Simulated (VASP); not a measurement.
Crystal: GaN.

```
CELL_PARAMETERS angstrom
2.98064 0.00000 0.00000
-1.49032 2.58131 0.00000
0.00000 0.00000 2.68337
ATOMIC_POSITIONS crystal
Ga 0.66667 0.33333 0.50000
N 0.00000 0.00000 0.00000
```

```yaml
Program: VASP 6.6.1
Task: relaxation of cell and atoms
Functional: HF
Potentials_or_basis: VASP PAW PBE potentials, release 64 (Ga_d, N)
Cutoff: 600 eV
k_mesh: 5 × 5 × 5
Occupations: fermi-dirac, width 0.05 eV
Spin: no spin polarisation
```

At the start: pressure -12.7 GPa; volume 10.32 Å³/atom.

How do energy, volume and symmetry change on relaxing?

Over 6 steps the energy falls by 23.3 meV/atom and the volume is 9.76 Å³/atom (-5.5 %); space group P-6m2 (No. 187, to 0.1 Å) before and after.

The path:
| step | energy change (eV) | largest force (eV/Å) | pressure (GPa) | volume (Å³) |
| --- | --- | --- | --- | --- |
| 1 | 0.0000 | 0.0000 | -12.69 | 20.65 |
| 2 | 0.0262 | 0.0001 | 19.45 | 18.30 |
| 3 | -0.0459 | 0.0001 | -0.30 | 19.56 |
| 4 | -0.0459 | 0.0001 | 0.08 | 19.54 |
| 5 | -0.0451 | 0.0000 | 0.25 | 19.48 |
| 6 | -0.0466 | 0.0000 | 0.05 | 19.51 |

Final structure:
```
Ga N
1.0
     2.92207    0.00000    0.00000
    -1.46103    2.53059    0.00000
     0.00000    0.00000    2.63879
Ga N
1 1
Direct
  0.66667 0.33333 0.50000
  0.00000 0.00000 0.00000
```

Caveat: the k points lie up to 0.50 Å⁻¹ apart in the final cell; the PAW data sets were made with another functional, which shifts forces and pressure a little.

Cost: the HF cell relaxation behind this (2 atoms in its input) needed 78 min on one MPI rank of Intel Xeon 6975P-C (Granite Rapids). Launch command: `mpirun -np 1 vasp_std > vasp.out`. The host was shared, so the time is rough.
